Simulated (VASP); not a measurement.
Wanted: the native input for a VASP 6.6.1 run.

```
Task                   : single point
Functional             : PBE
Dispersion             : D3(BJ)
Potentials or basis    : VASP PAW PBE potentials, release 64 (Si, Ge_d, C)
Cutoff                 : 520 eV
k mesh                 : 9 × 9 × 1
Occupations            : gaussian, width 0.1 eV
Spin                   : collinear spin
Starting moments       : [0.0, 0.0, 2.0] μB
Dipole correction      : yes
Further INCAR settings : ALGO = Normal; EDIFF = 1e-06; NBANDS = 22; NELMDL = -8
```

The structure of SiGeC lies in POSCAR:

```
SiGeC
1.0
    3.9206517267      0.0000000000      0.0000000000
   -1.9603258633      3.3953839947      0.0000000000
    0.0000000000      0.0000000000     16.0880094219
Si Ge C
1 1 1
Direct
    0.3333333333      0.6666666667      0.2851819204
    0.6666666667      0.3333333333      0.2486323755
    0.5000000000      1.0000000000      0.3671653621
```

The input as run:

INCAR

```
PREC = Accurate
ENCUT = 520
EDIFF = 1E-6
ISMEAR = 0
SIGMA = 0.1
LREAL = F
LASPH = T
NELM = 200
ALGO = Normal
ISIF = 2
LWAVE = F
LCHARG = F
ISPIN = 2
MAGMOM = 0 0 2
LORBIT = 11
LDIPOL = T
IDIPOL = 3
DIPOL = 0.5 0.5 0.300
GGA = PE
IVDW = 12
NBANDS = 22
GGA_COMPAT = F
NELMDL = -8
```

KPOINTS

```
Automatic mesh
0
Gamma
  9 9 1
```

Potentials or basis: VASP PAW PBE potentials, release 64 (Si, Ge_d, C).

Command:

```console
$ cat potpaw_PBE.64/Si/POTCAR potpaw_PBE.64/Ge_d/POTCAR potpaw_PBE.64/C/POTCAR > POTCAR
$ mpirun -np 1 vasp_std > vasp.out
```

It gave:

- Largest force: 1.778 eV/Å
- Net moment: 0.47 μB per cell
- Site moments: Si +0.02; Ge +0.05; C +0.17 μB
- Valence electrons inside the program's atomic spheres: Si 1.75; Ge 12.46; C 2.21
- Dispersion energy per atom: -0.136 eV

Caveat: a moment this small can come from the mesh or the smearing.

Wall time 9.5 min on 1 thread of Oxide Virtual Turin-like Processor, with other jobs on the host, peak memory 0.48 GiB.
